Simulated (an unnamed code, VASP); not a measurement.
**One calculation of Eu, two programs**

```
CELL_PARAMETERS angstrom
-4.07139 0.00000 0.00000
0.00000 0.00000 -6.59566
0.00000 -7.05186 0.00000
ATOMIC_POSITIONS crystal
Eu 0.00000 0.75000 0.66667
Eu 0.50000 0.25000 0.83333
Eu 0.50000 0.75000 0.16667
Eu 0.00000 0.25000 0.33333
```

Alike in both runs: task single point; functional PBE; k mesh 4 × 2 × 2; occupations gaussian, width 0.05 eV; collinear spin; Hubbard terms Eu f U = 6.0 eV.

|  | VASP | unnamed code |
| --- | --- | --- |
| version | VASP 6.6.1 | unnamed code |
| potentials or method | VASP PAW PBE potentials, release 64 (Eu) | scalar-relativistic, plane waves, PAW |
| plane-wave cutoff (eV) | 520 | 420 |
| valence electrons in the cell | 68 | 68 |

The unnamed code gave:

| Item | Value |
| --- | --- |
| gap on the k mesh at the Fermi level (eV) | none |
| pressure (GPa) | -0.1 |
| traceless stress, the component that is largest in VASP (GPa) | 0.34 |
| rms of the force components (eV/Å) | 0.018 |
| net moment per atom (μB) | 0.00 |
| size of the moment on the site where the two differ most (μB) | 7.12 |

Problem. What did VASP give for the same quantities?

Solution. gap on the k mesh at the Fermi level (eV): none; pressure (GPa): 0.1; traceless stress, the component that is largest in VASP (GPa): 0.35; rms of the force components (eV/Å): 0.015; net moment per atom (μB): 0.00; size of the moment on the site where the two differ most (μB): 6.80.

Site moments also hang on the region over which each program counts them. The programs project onto different local orbitals, so the same U acts differently, and such runs can settle in different states. Atom by atom the forces differ by 0.003 eV/Å (rms over components). A gap of «none» marks a metal or a gap that the smearing closes. The unnamed code's warnings: filled band counts differ across k points.

The k mesh is coarse, so the values compare programs but aren't converged. Spin-orbit coupling is off throughout.

Time and hardware:

- unnamed code: 9.7 s of wall time on 2 threads of an AMD EPYC 9B45 (Zen 5), started by `dft run input.yaml --threads 2 --pin off --max-ram 5120MiB --backend cpu --events-out ev --progress --plain --runs-dir out`.

Each time is that of a single run on a host shared with other jobs, which can slow it. A run may also have computed things that aren't shown. The unnamed code was a development build. These times show the scale of the cost.
